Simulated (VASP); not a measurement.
Input of a VASP 6.6.1 run:

Contents of POSCAR:

```
W
1.0
   -1.5823450000      1.5823450000      1.5823450000
    1.5823450000     -1.5823450000      1.5823450000
    1.5823450000      1.5823450000     -1.5823450000
W
1
Direct
    0.0000000000      0.0000000000      0.0000000000
```

Contents of INCAR.step1:

```
ALGO = Normal ; EDIFF = 1E-5
ENCUT = 550 ; GGA = PE
GGA_COMPAT = F ; ISMEAR = 1
LASPH = T ; LCHARG = F
LREAL = F ; LWAVE = T
NBANDS = 13 ; NELM = 120
PREC = Accurate ; SIGMA = 0.05
```

File INCAR.step2:

```
ALGO = Normal ; EDIFF = 1E-6
ENCUT = 550 ; GGA_COMPAT = F
ISIF = 2 ; ISMEAR = 1
ISTART = 1 ; LASPH = T
LCHARG = T ; LELF = T
LMIXTAU = T ; LREAL = F
LVHAR = T ; LWAVE = F
METAGGA = R2SCAN ; NBANDS = 13
NELM = 120 ; PREC = Accurate
SIGMA = 0.05
```

KPOINTS

```
k-points
0
Gamma
  9 9 9
```

Potentials or basis: VASP PAW PBE potentials, release 64 (W_sv).

Command:

```console
$ cat potpaw_PBE.64/W_sv/POTCAR > POTCAR
$ cp INCAR.step1 INCAR
$ mpirun -np 1 vasp_std > vasp.out
$ cp INCAR.step2 INCAR
$ mpirun -np 1 vasp_std > vasp.out
```

(1) Estimate the pressure.

(2) Predict the band gap on the k mesh.

Answers

(1) 2.9 GPa.

(2) zero (bands 7 and 8 overlap by 5.41 eV).

Caveat: the PAW data sets were made with another functional, which shifts forces and pressure a little; spin-orbit coupling is left out, which moves the levels of the heavy elements.

The r2SCAN single point behind this took 24 s (wall time) on one MPI rank of Intel Xeon 8481C. The host was shared with other jobs, which can slow a run.
